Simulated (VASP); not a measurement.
# TePdO in VASP: settings compared

The runs below take TePdO through relaxation of cell and atoms, with PBE, PBEsol, LDA.

Everything below comes from runs of VASP 6.6.1. Logs are shortened: lines on timing, memory, paths and dates and some standing lists are left out, and cuts for length are marked.

**1. The cell of the first run**

The cell holds a slab with vacuum, 3 atoms: a = 3.570 Å, b = 3.570 Å, c = 18.000 Å, α = 90.00°, β = 90.00°, γ = 120.00°.

**2. Relaxation of cell and atoms, PBE**

Input file INCAR:

```
PREC = Accurate
ENCUT = 700
EDIFF = 1E-7
ISMEAR = -1
SIGMA = 0.02
LREAL = False
LASPH = True
NELM = 120
ALGO = Normal
ISIF = 3
LWAVE = False
LCHARG = False
LDIPOL = True
IDIPOL = 3
DIPOL = 0.5 0.5 0.500
GGA = PE
IBRION = 2
NSW = 80
EDIFFG = -0.005
GGA_COMPAT = False
NELMIN = 4
NELMDL = -8
LATTICE_CONSTRAINTS = .TRUE. .TRUE. .FALSE.
```

Input file KPOINTS:

```
Automatic mesh
0
Gamma
  12 12 1
```

Input file POSCAR:

```
TePdO
1.0
    3.5701341800      0.0000000000      0.0000000000
   -1.7850670900      3.0918268948      0.0000000000
    0.0000000000      0.0000000000     18.0000000000
Pd O Te
1 1 1
Direct
    0.0000000000      0.0000000000      0.5000000000
    0.3333333333      0.6666666667      0.5805934046
    0.6666666667      0.3333333333      0.4194065954
```

Potentials or basis: VASP PAW PBE potentials, release 64 (Pd, O, Te).

Started as:

```
$ cat potpaw_PBE.64/Pd/POTCAR potpaw_PBE.64/O/POTCAR potpaw_PBE.64/Te/POTCAR > POTCAR
$ mpirun -np 1 vasp_std > vasp.out
```

OUTCAR:

```text
PREC = Accurate
   ENCUT = 700
   EDIFF = 1E-7
   ISMEAR = -1
   LREAL = False
   LASPH = True
   NELM = 120
   ISIF = 3
   GGA = PE
   IBRION = 2
   NSW = 80
   EDIFFG = -0.005
   NELMIN = 4
   NELMDL = -8

 ion  position               nearest neighbor table
   1  0.000  0.000  0.500-   2 2.52   3 2.52   3 2.52   2 2.52   3 2.52   2 2.52
   2  0.333  0.667  0.581-   1 2.52   1 2.52   1 2.52
   3  0.667  0.333  0.419-   1 2.52   1 2.52   1 2.52

  LATTYP: Found a hexagonal cell.
 ALAT       =     3.5701341800
 C/A-ratio  =     5.0418273075

  Lattice vectors:

 A1 = (   3.5701341800,   0.0000000000,   0.0000000000)
 A2 = (  -1.7850670900,   3.0918268948,   0.0000000000)
 A3 = (   0.0000000000,   0.0000000000,  18.0000000000)

Analysis of symmetry for initial positions (statically):
=====================================================================
 Subroutine PRICEL returns:
 Original cell was already a primitive cell.

 Routine SETGRP: Setting up the symmetry group for a
 hexagonal supercell.

 Subroutine GETGRP returns: Found  6 space group operations
 (whereof  6 operations were pure point group operations)
 out of a pool of 24 trial point group operations.

The static configuration has the point symmetry C_3v.

Analysis of symmetry for dynamics (positions and initial velocities):
=====================================================================
 Subroutine PRICEL returns:
 Original cell was already a primitive cell.

 Routine SETGRP: Setting up the symmetry group for a
 hexagonal supercell.

 Subroutine GETGRP returns: Found  6 space group operations
 (whereof  6 operations were pure point group operations)
 out of a pool of 24 trial point group operations.

The dynamic configuration has the point symmetry C_3v.

 Subroutine INISYM returns: Found  6 space group operations
 (whereof  6 operations are pure point group operations),
 and found     1 'primitive' translations

----------------------------------------------------------------------------------------

                                     Primitive cell

  volume of cell :     198.6883

  direct lattice vectors                    reciprocal lattice vectors
     3.570134180  0.000000000  0.000000000     0.280101517  0.161716686  0.000000000
    -1.785067090  3.091826895  0.000000000     0.000000000  0.323433373  0.000000000
     0.000000000  0.000000000 18.000000000     0.000000000  0.000000000  0.055555556

  length of vectors
     3.570134180  3.570134180 18.000000000     0.323433373  0.323433373  0.055555556

  position of ions in fractional coordinates (direct lattice)
     0.000000000  0.000000000  0.500000000
     0.333333333  0.666666667  0.580593405
     0.666666667  0.333333333  0.419406595

  ion indices of the primitive-cell ions
   primitive index   ion index
                 1           1
                 2           2
                 3           3

----------------------------------------------------------------------------------------

 KPOINTS: Automatic mesh

Automatic generation of k-mesh.
 Grid dimensions read from file:
 generate k-points for:   12   12    1

 Generating k-lattice:

  Cartesian coordinates                     Fractional coordinates (reciprocal lattice)
     0.023341793  0.013476391  0.000000000     0.083333333 -0.000000000  0.000000000
     0.000000000  0.026952781  0.000000000     0.000000000  0.083333333  0.000000000
     0.000000000  0.000000000  0.055555556     0.000000000  0.000000000  1.000000000

  Length of vectors
     0.026952781  0.026952781  0.055555556

  Shift w.r.t. Gamma in fractional coordinates (k-lattice)
     0.000000000  0.000000000  0.000000000

 Subroutine IBZKPT returns following result:
 ===========================================

 Found     19 irreducible k-points:

 Following reciprocal coordinates:
            Coordinates               Weight
  0.000000  0.000000  0.000000      1.000000
  0.083333  0.000000  0.000000      6.000000
  0.166667  0.000000  0.000000      6.000000
  0.250000  0.000000  0.000000      6.000000
  0.333333 -0.000000  0.000000      6.000000
  0.416667  0.000000  0.000000      6.000000
[... 11 lines left out ...]
  0.333333  0.250000  0.000000     12.000000
  0.333333  0.333333  0.000000      2.000000
   k-points           NKPTS =     19   k-points in BZ     NKDIM =     19   number of bands    NBANDS=     15
   number of dos      NEDOS =    301   number of ions     NIONS =      3
   total plane-waves  NPLWV = 163840
   dimension x,y,z NGX =    32 NGY =   32 NGZ =  160
   dimension x,y,z NGXF=    64 NGYF=   64 NGZF=  320
   ions per type =               1   1   1
   NGX,Y,Z   is equivalent  to a cutoff of  14.90, 14.90, 14.78 a.u.
   NGXF,Y,Z  is equivalent  to a cutoff of  29.80, 29.80, 29.55 a.u.
 SYSTEM =  unknown system
   PREC   = accura    normal or accurate (medium, high low for compatibility)
   ISTART =      0    job   : 0-new  1-cont  2-samecut
   ICHARG =      2    charge: 1-file 2-atom 10-const
   ISPIN  =      1    spin polarized calculation?
   LNONCOLLINEAR =      F non collinear calculations
   LSORBIT =      F    spin-orbit coupling
   LASPH  =      T    aspherical Exc in radial PAW
   ENCUT  =  700.0 eV  51.45 Ry    7.17 a.u.   7.70  7.70 38.83*2*pi/ulx,y,z
   NELM   =    120;   NELMIN=  4; NELMDL= -8     # of ELM steps
   EDIFF  = 0.1E-06   stopping-criterion for ELM
   LREAL  =      F    real-space projection
   EDIFFG = -.5E-02   stopping-criterion for IOM
   NSW    =     80    number of steps for IOM
   IBRION =      2    ionic relax: 0-MD 1-quasi-New 2-CG
   NFREE  =      1    steps in history (QN), initial steepest desc. (CG)
   ISIF   =      3    stress and relaxation
   ISYM   =      2    0-nonsym 1-usesym 2-fastsym
   POTIM  = 0.5000    time-step for ionic-motion
   TEBEG  =    0.0;   TEEND  =   0.0 temperature during run
   PSTRESS=    0.0 pullay stress
   NELECT =      22.0000    total number of electrons
   NUPDOWN=      -1.0000    fix difference up-down
   EMIN   =  10.00;   EMAX   =-10.00  energy-range for DOS
   EFERMI =   0.00;   METHOD = LEGACY
   ISMEAR =    -1;   SIGMA  =   0.02  broadening in eV -4-tet -1-fermi 0-gaus
   EFERMI_NEDOS =   21; number of points for ismear=-14 and -15
   IALGO  =     38    algorithm
   IMIX   =      4    mixing-type and parameters
     AMIX     =   0.40;   BMIX     =  1.00
     AMIX_MAG =   1.60;   BMIX_MAG =  1.00
  volume/ion in A,a.u.               =      66.23       446.94
  Fermi-wavevector in a.u.,A,eV,Ry     =   0.786125  1.485561  8.408300  0.617993
  Thomas-Fermi vector in A             =   1.890600
   LORBIT       =      0    0 simple, 1 ext, 2 COOP (PROOUT), +10 PAW based schemes
   GGA     = PE    functional components
   LHFCALC =     F    Hartree Fock is set to
   AEXX    =    0.0000 exact exchange contribution
   IVDW    =     0    specifies the selected vdW correction
   LEPSILON=     F    determine dielectric tensor
   LRPA    =     F    only Hartree local field effects (RPA)
 conjugate gradient relaxation of ions
 non-spin polarized calculation
  energy-cutoff  :      700.00
  volume of cell :      198.69
 maximum number of plane-waves:      8411
 NGX is ok and might be reduce to    32
   NGX = 15   NGY = 15   NGZ = 77

--------------------------------------- Ionic step        1  -------------------------------------------

 number of electron      22.0000001 magnetization

 Free energy of the ion-electron system (eV)
  ---------------------------------------------------
  ext. energy  EPLUGINS =         0.00000000
  ---------------------------------------------------
  free energy    TOTEN  =       -12.31876092 eV

  energy without entropy =      -12.31866401  energy(sigma->0) =      -12.31871247

------------------------ aborting loop because EDIFF is reached ----------------------------------------

  FORCE on cell =-STRESS in cart. coord.  units (eV):
  Direction    XX          YY          ZZ          XY          YZ          ZX
  --------------------------------------------------------------------------------------
  -------------------------------------------------------------------------------------
  Total       -0.4507934     -0.4507934     -3.4729955      0.0000000      0.0000000      0.0000000
  in kB       -3.6350960     -3.6350960    -28.0054524      0.0000000      0.0000000      0.0000000
  external PRESSURE =     -11.7585481 kB  Pullay stress =       0.0000000 kB
[... 92 lines left out ...]
  FREE ENERGIE OF THE ION-ELECTRON SYSTEM (eV)
  ---------------------------------------------------
  free  energy   TOTEN  =       -13.1510124608 eV

  energy  without entropy=      -13.1430790271  energy(sigma->0) =      -13.14704574

[... ionic steps 4 to 25 ...]

--------------------------------------- Ionic step       26  -------------------------------------------

 number of electron      22.0000001 magnetization

------------------------ aborting loop because EDIFF is reached ----------------------------------------
[... 69 lines left out ...]
--------------------------------------- Ionic step       28  -------------------------------------------

 number of electron      22.0000001 magnetization

 dipolmoment           0.000000      0.000000      0.187616 electrons x Angstroem

 Free energy of the ion-electron system (eV)
  ---------------------------------------------------
  ext. energy  EPLUGINS =         0.00000000
  ---------------------------------------------------
  free energy    TOTEN  =       -13.30937897 eV

  energy without entropy =      -13.30692011  energy(sigma->0) =      -13.30814954

 E-fermi :  -2.6102     XC(G=0):  -3.4899

 val. band max:       -2.6278120120   @ k =   0.1667   0.1667   0.0000
 cond. band min:      -2.5465175859   @ k =   0.3333   0.2500   0.0000
 fundamental gap:      0.0812944262
 Fermi energy:        -2.6102351926

 k-point     1 :       0.0000    0.0000    0.0000
  band No.  band energies     occupation
      1     -19.2036      2.00000
      2     -15.0860      2.00000
      3      -7.5252      2.00000
      4      -7.5252      2.00000
      5      -7.3073      2.00000
      6      -5.5286      2.00000
      7      -5.5286      2.00000
      8      -4.5888      2.00000
      9      -2.9746      2.00000
     10      -2.8502      1.99999
     11      -2.8502      1.99999
     12       0.0212      0.00000
     13       0.0212      0.00000
     14       1.0397      0.00000
[... 313 lines left out ...]
      4      -7.3388      2.00000
      5      -6.4988      2.00000
      6      -6.1741      2.00000
      7      -5.7677      2.00000
      8      -5.6154      2.00000
      9      -4.4032      2.00000
     10      -3.9148      2.00000
     11      -3.4380      2.00000
     12      -2.7183      1.99105
     13      -0.5940      0.00000
     14       3.2517      0.00000
     15       4.0452      0.00000

------------------------ aborting loop because EDIFF is reached ----------------------------------------

 vacuum level on the upper side and lower side of the slab       (xc-potential included)         1.428        -1.506

  FORCE on cell =-STRESS in cart. coord.  units (eV):
  Direction    XX          YY          ZZ          XY          YZ          ZX
  --------------------------------------------------------------------------------------
  -------------------------------------------------------------------------------------
  Total       -0.0050953     -0.0050953     -0.0317434     -0.0000000      0.0000000     -0.0000000
  in kB       -0.0399831     -0.0399831     -0.2490940     -0.0000000      0.0000000     -0.0000000
  external PRESSURE =      -0.1096867 kB  Pullay stress =       0.0000000 kB
[... 18 lines left out ...]
  FREE ENERGIE OF THE ION-ELECTRON SYSTEM (eV)
  ---------------------------------------------------
  free  energy   TOTEN  =       -13.3093789710 eV

  energy  without entropy=      -13.3069201087  energy(sigma->0) =      -13.30814954

 reached required accuracy - stopping structural energy minimisation

 vacuum level on the upper side and lower side of the slab         4.739         1.723
```

Run time: 27 min. Hardware: 1 thread of Intel Xeon Platinum 8559C (Emerald Rapids), shared host; peak memory 0.52 GiB.

What came out:

* Free energy: -13.3094 eV
* Relaxed cell: a = 3.619 Å, b = 3.619 Å, c = 18.000 Å, α = 90.00°, β = 90.00°, γ = 120.00°
* Space group after relaxing (to 0.1 Å): P3m1 (No. 156)
* Energy gained by relaxing: 330.2 meV/atom
* Ionic steps: 28
* Largest force after relaxing: 0.005 eV/Å
* Band gap on the k mesh: zero (bands 11 and 12 overlap by 0.09 eV)

Forces on the atoms (eV/Å):
```
Pd   0.000  0.000  0.003
O    0.000  0.000 -0.005
Te   0.000  0.000  0.002
```

Step by step:
| step | energy change (eV) | largest force (eV/Å) | pressure (GPa) | volume (Å³) |
| --- | --- | --- | --- | --- |
| 1 | 0.0000 | 3.6041 | -1.18 | 198.69 |
| 2 | -0.7304 | 1.5633 | -2.12 | 195.82 |
| 3 | -0.8323 | 1.0373 | -2.14 | 194.54 |
| 4 | -0.8403 | 1.0737 | -2.09 | 194.06 |
| 5 | -0.8400 | 0.9448 | 2.16 | 175.73 |
| 6 | -0.9310 | 0.5796 | -0.25 | 184.46 |
| 7 | -0.9482 | 0.2349 | -0.06 | 184.71 |
| 8 | -0.9501 | 0.1860 | 0.04 | 184.82 |
| 9 | -0.9561 | 0.2204 | -0.12 | 186.86 |
| 10 | -0.9616 | 0.2758 | -0.31 | 189.54 |
| 11 | -0.9642 | 0.3724 | -0.66 | 194.94 |
| 12 | -0.9645 | 0.3515 | -0.56 | 193.31 |
| 13 | -0.9667 | 0.3373 | -0.53 | 193.69 |
| 14 | -0.9724 | 0.2891 | -0.42 | 194.81 |
| 15 | -0.9811 | 0.1729 | -0.19 | 197.07 |
| 16 | -0.9883 | 0.1396 | 0.25 | 201.63 |
| 17 | -0.9884 | 0.1012 | 0.19 | 200.94 |
| 18 | -0.9884 | 0.1111 | 0.20 | 201.13 |
| 19 | -0.9902 | 0.0746 | 0.08 | 203.26 |
| 20 | -0.9904 | 0.0652 | 0.04 | 203.94 |
| 21 | -0.9905 | 0.0492 | -0.03 | 205.30 |
| 22 | -0.9905 | 0.0584 | 0.01 | 204.47 |
| 23 | -0.9906 | 0.0271 | 0.00 | 204.31 |
| 24 | -0.9906 | 0.0079 | -0.01 | 204.20 |
| 25 | -0.9906 | 0.0072 | -0.02 | 204.19 |
| 26 | -0.9906 | 0.0066 | -0.01 | 204.18 |
| 27 | -0.9906 | 0.0071 | -0.01 | 204.19 |
| 28 | -0.9906 | 0.0048 | -0.01 | 204.17 |

Final structure:
```
Pd O Te
1.0
     3.61909    0.00000    0.00000
    -1.80954    3.13422    0.00000
     0.00000    0.00000   18.00000
Pd O Te
1 1 1
Direct
  0.00000 0.00000 0.51137
  0.33333 0.66667 0.55819
  0.66667 0.33333 0.43043
```

Levels at points of the mesh, in eV from the Fermi level:
```tsv
k point	band 7	band 8	band 9	band 10	band 11	band 12	band 13	band 14	band 15
(0.00, 0.00, 0.00)	-2.92	-1.98	-0.36	-0.24	-0.24	2.63	2.63	3.65	5.06
(0.50, 0.00, 0.00)	-2.75	-2.66	-2.02	-1.71	-0.69	1.23	1.94	4.66	5.82
```

Caveat: the relaxation moved the vacuum too, so the length across it says nothing of the material; spin-orbit coupling is left out, which moves the levels of the heavy elements.

(Part 1 of 2 ends here.)

The gap in the log of VASP goes by the Fermi energy; the results here count the filled bands.